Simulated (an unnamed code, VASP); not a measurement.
Ti in VASP and in the unnamed code

File INCAR:

```
PREC = Accurate
ENCUT = 520
EDIFF = 1E-6
ISMEAR = 0
SIGMA = 0.15
LREAL = F
LASPH = T
NELM = 60
ALGO = Normal
ISIF = 2
LWAVE = F
LCHARG = T
GGA = CA
LELF = T
LVHAR = T
NBANDS = 12
```

KPOINTS

```
regular mesh
0
Gamma
  20 20 20
```

File POSCAR:

```
Ti
1.0
    0.0000000000      1.9305153388      2.0005340298
    1.9305153388      0.0000000000      2.0005340298
    1.9305153388      1.9305153388      0.0000000000
Ti
1
Direct
    0.0000000000      0.0000000000      0.0000000000
```

Input for the unnamed code:

```yaml
crystal:
  lattice:
    - [0.0, 1.9305153388, 2.0005340298]
    - [1.9305153388, 0.0, 2.0005340298]
    - [1.9305153388, 1.9305153388, 0.0]
  atoms:
    - { symbol: Ti, position: [0.0, 0.0, 0.0] }
basis:
  ecutwfc: 520.0
kpoints:
  mp_grid: { grid: [20, 20, 20] }
hamiltonian:
  xc: lda
  pseudopotentials: { kind: paw, paw: { folder: soft_1 } }
scf:
  occupations: { method: gaussian, width: 0.15 }
output:
  forces: true
  stress: true
  eigenvalues: true
```

Change from the starting cell: normal strain along x -0.0350, normal strain along y -0.0350.

Alike in both runs: task single point; functional LDA; k mesh 20 × 20 × 20; occupations gaussian, width 0.15 eV; no spin polarisation.

```csv
,VASP,unnamed code
version,VASP 6.6.1,unnamed code
potentials or method,"VASP PAW LDA potentials, release 64 (Ti_sv), cutoff 520 eV","scalar-relativistic, plane waves, PAW"
valence electrons in the cell,12,12
```

|  | VASP | unnamed code | unnamed code less VASP |
| --- | --- | --- | --- |
| gap on the k mesh at the Fermi level (eV) | none | none | - |
| pressure (GPa) | 9.6 | 9.9 | +0.25 |
| traceless stress, the component that is largest in VASP (GPa) | -0.77 | -0.75 | +0.018 |

LDA's correlation is that of Perdew and Zunger in VASP and of Perdew and Wang (1992) in the unnamed code. A gap of «none» marks a metal or a gap that the smearing closes.

Run times:

- unnamed code: 2.5 s of wall time on 1 thread of an AMD EPYC 9R45 (Zen 5), started by `dft run input.yaml --threads 1 --pin off --max-ram 2048MiB --backend cpu --events-out ev --progress --plain --runs-dir out`.

Each time is that of a single run on a host shared with other jobs, which can slow it. A time includes anything else that the run computed. The unnamed code was a development build.
